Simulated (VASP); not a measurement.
# BN (P6_3/mmc) in VASP: notebook, part 2 of 2

VASP 6.6.1.

## Step 4: Single point, PBE+D4

This run uses another cell than the first one, of 6.81 Å³/atom.

INCAR

```
SYSTEM = BN
ALGO = Normal
EDIFF = 1E-6
ENCUT = 600
GGA = PE
GGA_COMPAT = .False.
ISIF = 2
ISMEAR = 0
IVDW = 13
LASPH = .True.
LCHARG = .True.
LELF = .True.
LREAL = .False.
LVHAR = .True.
LWAVE = .False.
NBANDS = 16
NELM = 120
PREC = Accurate
SIGMA = 0.02
```

KPOINTS

```
k-points
0
Gamma
  18 18 6
  0 0 0
```

POSCAR

```
BN
1.0
    2.4682326196      0.0000000000      0.0000000000
   -1.2341163098      2.1375521511      0.0000000000
    0.0000000000      0.0000000000      5.1658312148
B N
2 2
Direct
    0.3333333333      0.6666666667      0.2500000000
    0.6666666667      0.3333333333      0.7500000000
    0.3333333333      0.6666666667      0.7500000000
    0.6666666667      0.3333333333      0.2500000000
```

Potentials or basis: VASP PAW PBE potentials, release 64 (B, N).

On the command line:

```console
$ cat potpaw_PBE.64/B/POTCAR potpaw_PBE.64/N/POTCAR > POTCAR
$ mpirun -np 1 vasp_std > vasp.out
```

OUTCAR:

```text
SYSTEM = BN
   EDIFF = 1E-6
   ENCUT = 600
   GGA = PE
   ISIF = 2
   ISMEAR = 0
   IVDW = 13
   LASPH = .True.
   LREAL = .False.
   NELM = 120
   PREC = Accurate

 ion  position               nearest neighbor table
   1  0.333  0.667  0.250-   4 1.43   4 1.43   4 1.43
   2  0.667  0.333  0.750-   3 1.43   3 1.43   3 1.43
   3  0.333  0.667  0.750-   2 1.43   2 1.43   2 1.43
   4  0.667  0.333  0.250-   1 1.43   1 1.43   1 1.43

  LATTYP: Found a hexagonal cell.
 ALAT       =     2.4682326196
 C/A-ratio  =     2.0929272119

  Lattice vectors:

 A1 = (   2.4682326196,   0.0000000000,   0.0000000000)
 A2 = (  -1.2341163098,   2.1375521511,   0.0000000000)
 A3 = (   0.0000000000,   0.0000000000,   5.1658312148)

Analysis of symmetry for initial positions (statically):
=====================================================================
 Subroutine PRICEL returns:
 Original cell was already a primitive cell.

 Routine SETGRP: Setting up the symmetry group for a
 hexagonal supercell.

 Subroutine GETGRP returns: Found 24 space group operations
 (whereof 12 operations were pure point group operations)
 out of a pool of 24 trial point group operations.

The static configuration has the point symmetry D_3d.
 The point group associated with its full space group is D_6h.

Analysis of symmetry for dynamics (positions and initial velocities):
=====================================================================
 Subroutine PRICEL returns:
 Original cell was already a primitive cell.

 Routine SETGRP: Setting up the symmetry group for a
 hexagonal supercell.

 Subroutine GETGRP returns: Found 24 space group operations
 (whereof 12 operations were pure point group operations)
 out of a pool of 24 trial point group operations.

The dynamic configuration has the point symmetry D_3d.
 The point group associated with its full space group is D_6h.

[... 123 lines left out ...]
  volume/ion in A,a.u.               =       6.81        45.98
  Fermi-wavevector in a.u.,A,eV,Ry     =   1.370778  2.590395 25.565790  1.879033
  Thomas-Fermi vector in A             =   2.496534
   LORBIT       =      0    0 simple, 1 ext, 2 COOP (PROOUT), +10 PAW based schemes
   GGA     = PE    functional components
   LHFCALC =     F    Hartree Fock is set to
   AEXX    =    0.0000 exact exchange contribution
   IVDW    =    13    specifies the selected vdW correction
   LEPSILON=     F    determine dielectric tensor
   LRPA    =     F    only Hartree local field effects (RPA)
 non-spin polarized calculation
 Gauss-broadening in eV      SIGMA  =   0.02
  energy-cutoff  :      600.00
  volume of cell :       27.25
 maximum number of plane-waves:       932
 NGX is ok and might be reduce to    20

 number of electron      15.9999998 magnetization

 Free energy of the ion-electron system (eV)
  ---------------------------------------------------
  ext. energy  EPLUGINS =         0.00000000
  ---------------------------------------------------
  free energy    TOTEN  =       -34.48319692 eV

  energy without entropy =      -34.48319692  energy(sigma->0) =      -34.48319692

 E-fermi :   5.4116     XC(G=0): -11.8111

 val. band max:        5.2155324410   @ k =   0.2778   0.2222   0.0000
 cond. band min:       9.1095896797   @ k =   0.5000   0.0000   0.3333
 fundamental gap:      3.8940572387
 Fermi energy:         5.4115549682

 k-point     1 :       0.0000    0.0000    0.0000
  band No.  band energies     occupation
      1     -13.8807      2.00000
      2     -12.3531      2.00000
      3      -3.1670      2.00000
      4       2.8885      2.00000
      5       3.4210      2.00000
      6       3.4210      2.00000
[... 433 lines left out ...]
      3      -4.0197      2.00000
      4      -3.5809      2.00000
      5      -0.2198      2.00000
      6       0.3005      2.00000
[... 8 lines left out ...]
     15      21.1673      0.00000
     16      25.9560      0.00000

 [... further k-points ...]

------------------------ aborting loop because EDIFF is reached ----------------------------------------

  DFT-D4 for vdW energy calculation

  Edisp (eV):   -0.85372

  FORCE on cell =-STRESS in cart. coord.  units (eV):
  Direction    XX          YY          ZZ          XY          YZ          ZX
  --------------------------------------------------------------------------------------
  -------------------------------------------------------------------------------------
  Total       4.25670     4.25670     4.20315     0.00000     0.00000     0.00000
  in kB     250.23091   250.23091   247.08304     0.00000     0.00000     0.00000
  external pressure =      249.18 kB  Pullay stress =        0.00 kB

 VOLUME and BASIS-vectors are now :
 -----------------------------------------------------------------------------
  energy-cutoff  :      600.00
  volume of cell :       27.25
      direct lattice vectors                 reciprocal lattice vectors
     2.468232620  0.000000000  0.000000000     0.405148199  0.233912422  0.000000000
    -1.234116310  2.137552151  0.000000000     0.000000000  0.467824843  0.000000000
     0.000000000  0.000000000  5.165831215     0.000000000  0.000000000  0.193579689

 POSITION                                       TOTAL-FORCE (eV/Angst)
 -----------------------------------------------------------------------------------
     -0.00000      1.42503      1.29146         0.000000     -0.000000      0.000000
      1.23412      0.71252      3.87437        -0.000000      0.000000      0.000000
     -0.00000      1.42503      3.87437         0.000000     -0.000000      0.000000
      1.23412      0.71252      1.29146         0.000000      0.000000      0.000000
 -----------------------------------------------------------------------------------
    total drift:                                0.000000     -0.000000      0.000000

  FREE ENERGIE OF THE ION-ELECTRON SYSTEM (eV)
  ---------------------------------------------------
  free  energy   TOTEN  =       -35.3369212922 eV

  energy  without entropy=      -35.3369212922  energy(sigma->0) =      -35.33692129
```

OSZICAR:

```text
N       E                     dE             d eps       ncg     rms          rms(c)
DAV:   1     0.532625444001E+02    0.53263E+02   -0.90643E+03  4736   0.108E+03
DAV:   2    -0.348306684648E+02   -0.88093E+02   -0.80186E+02  6672   0.262E+02
DAV:   3    -0.378980172912E+02   -0.30673E+01   -0.30526E+01  5808   0.458E+01
DAV:   4    -0.379097436776E+02   -0.11726E-01   -0.11725E-01  5880   0.304E+00
DAV:   5    -0.379097978083E+02   -0.54131E-04   -0.54130E-04  5832   0.199E-01    0.116E+01
DAV:   6    -0.348061161341E+02    0.31037E+01   -0.42831E+00  6128   0.183E+01    0.523E+00
DAV:   7    -0.345398758512E+02    0.26624E+00   -0.65406E-01  6216   0.627E+00    0.320E+00
DAV:   8    -0.344866904382E+02    0.53185E-01   -0.14961E-01  6128   0.288E+00    0.420E-01
DAV:   9    -0.344827122057E+02    0.39782E-02   -0.10543E-02  5768   0.101E+00    0.205E-01
DAV:  10    -0.344831659796E+02   -0.45377E-03   -0.85504E-04  5608   0.246E-01    0.302E-02
DAV:  11    -0.344831926542E+02   -0.26675E-04   -0.63345E-05  6144   0.699E-02    0.205E-02
DAV:  12    -0.344831968645E+02   -0.42103E-05   -0.12311E-05  5320   0.294E-02    0.220E-03
DAV:  13    -0.344831969171E+02   -0.52624E-07   -0.25311E-07  4152   0.424E-03
   1 F= -.35336921E+02 E0= -.35336921E+02  d E =-.132957E-45
```

Run time: 50 s. Hardware: 1 thread of Intel Xeon 8481C, shared host; peak memory 0.19 GiB.

Results:

```
Free energy                : -35.3369 eV
Pressure                   : 24.9 GPa
Band gap on the k mesh     : 3.89 eV (least direct gap 4.44 eV)
Dispersion energy per atom : -0.213 eV
```

Stress tensor (GPa, compression positive):
```
25.02  0.00  0.00
 0.00 25.02  0.00
 0.00  0.00 24.71
```

Caveat: the cell stands under pressure.

## Step 5: Single point, PBE+D4

INCAR

```
ALGO = Normal ; EDIFF = 1E-6
ENCUT = 600 ; GGA = PE
GGA_COMPAT = F ; ISIF = 2
ISMEAR = 0 ; IVDW = 13
LASPH = T ; LCHARG = T
LELF = T ; LREAL = F
LVHAR = T ; LWAVE = F
NBANDS = 16 ; NELM = 120
PREC = Accurate ; SIGMA = 0.02
```

KPOINTS

```
k-points
0
Gamma
  12 12 4
```

POSCAR

```
BN
1.0
    2.4845122572      0.0000000000      0.0000000000
   -1.2422561286      2.1516507308      0.0000000000
    0.0000000000      0.0000000000      5.5677808617
B N
2 2
Direct
    0.3333333333      0.6666666667      0.2500000000
    0.6666666667      0.3333333333      0.7500000000
    0.3333333333      0.6666666667      0.7500000000
    0.6666666667      0.3333333333      0.2500000000
```

On the command line:

```console
$ cat potpaw_PBE.64/B/POTCAR potpaw_PBE.64/N/POTCAR > POTCAR
$ mpirun -np 1 vasp_std > vasp.out
```

Run time: 20 s. Hardware: 1 thread of Intel Xeon 8481C, shared host; peak memory 0.16 GiB.

The run converged. Its results:

| Quantity | Value |
| --- | --- |
| Free energy | -35.6239 eV |
| Pressure | 12.4 GPa |
| Band gap on the k mesh | 4.02 eV (least direct gap 4.34 eV) |
| Dispersion energy per atom | -0.197 eV |

Stress tensor (GPa, compression positive):
```
12.49  0.00  0.00
 0.00 12.49  0.00
 0.00  0.00 12.15
```

Levels at points of the mesh, in eV from the valence-band top:
| k point | band 4 | band 5 | band 6 | band 7 | band 8 | band 9 | band 10 | band 11 | band 12 | band 13 |
| --- | --- | --- | --- | --- | --- | --- | --- | --- | --- | --- |
| (0.00, 0.00, 0.00) | -2.93 | -1.53 | -1.53 | -1.35 | -1.35 | 6.75 | 11.39 | 11.39 | 11.84 | 11.84 |
| (0.50, 0.00, 0.00) | -9.03 | -4.45 | -4.17 | -2.45 | -0.24 | 4.10 | 6.69 | 9.70 | 9.95 | 13.82 |
| (0.00, 0.00, 0.50) | -5.53 | -1.44 | -1.44 | -1.44 | -1.44 | 10.01 | 10.01 | 11.60 | 11.60 | 11.60 |
| (0.50, 0.00, 0.50) | -9.20 | -4.31 | -4.31 | -1.13 | -1.13 | 4.60 | 4.60 | 10.10 | 10.10 | 14.83 |

Caveat: the cell stands under pressure.

## Step 6: Single point, PBE+D4

INCAR

```
SYSTEM = BN
PREC = Accurate ; ENCUT = 600
EDIFF = 1E-6 ; ISMEAR = 0
SIGMA = 0.02 ; LREAL = .FALSE.
LASPH = .TRUE. ; NELM = 120
ALGO = Normal ; ISIF = 2
LWAVE = .FALSE. ; LCHARG = .FALSE.
GGA = PE ; IVDW = 13
NBANDS = 16 ; GGA_COMPAT = .FALSE.
```

KPOINTS

```
regular mesh
0
G
  12 12 4
  0 0 0
```

POSCAR is that of step 5.

Potentials or basis: VASP PAW PBE potentials, release 64 (B, N).

On the command line:

```console
$ cat potpaw_PBE.64/B/POTCAR potpaw_PBE.64/N/POTCAR > POTCAR
$ mpirun -np 1 vasp_std > vasp.out
```

Run time: 23 s. Hardware: 1 thread of Intel Xeon 8481C, shared host; peak memory 0.16 GiB.

The run converged. Its results:

| Item | Value |
| --- | --- |
| Free energy | -35.6239 eV |
| Pressure | 12.4 GPa |
| Band gap on the k mesh | 4.02 eV (least direct gap 4.34 eV) |
| Dispersion energy per atom | -0.197 eV |

Stress tensor (GPa, compression positive):
```
12.49  0.00  0.00
 0.00 12.49  0.00
 0.00  0.00 12.15
```

Levels at points of the mesh, in eV from the valence-band top:
```csv
k point,band 4,band 5,band 6,band 7,band 8,band 9,band 10,band 11,band 12,band 13
"(0.00, 0.00, 0.00)",-2.93,-1.53,-1.53,-1.35,-1.35,6.75,11.39,11.39,11.84,11.84
"(0.50, 0.00, 0.00)",-9.03,-4.45,-4.17,-2.45,-0.24,4.10,6.69,9.70,9.95,13.82
"(0.00, 0.00, 0.50)",-5.53,-1.44,-1.44,-1.44,-1.44,10.01,10.01,11.60,11.60,11.60
"(0.50, 0.00, 0.50)",-9.20,-4.31,-4.31,-1.13,-1.13,4.60,4.60,10.10,10.10,14.83
```

Caveat: the cell stands under pressure. A k mesh can miss the band edges.

## Step 7: The runs side by side

```csv
cell,k mesh,gap on the mesh (eV),pressure (GPa)
"a = 2.485, b = 2.485, c = 5.568 Å, angles 90.0, 90.0, 120.0°, 4 atoms",18 × 18 × 6,4.01,12.4
"a = 2.501, b = 2.501, c = 6.147 Å, angles 90.0, 90.0, 120.0°, 4 atoms",18 × 18 × 6,4.13,2.9
"a = 2.468, b = 2.468, c = 5.166 Å, angles 90.0, 90.0, 120.0°, 4 atoms",18 × 18 × 6,3.89,24.9
"a = 2.485, b = 2.485, c = 5.568 Å, angles 90.0, 90.0, 120.0°, 4 atoms",12 × 12 × 4,4.02,12.4
```

Alike in all rows: task single point; level PBE+D4; potentials or basis VASP PAW PBE potentials, release 64 (B, N); no spin polarisation; cutoff (eV) 600; smearing gaussian 0.02 eV.

Caveats: the cell stands under pressure (at least some runs).

Absolute energies hang on the potentials; compare differences alone.
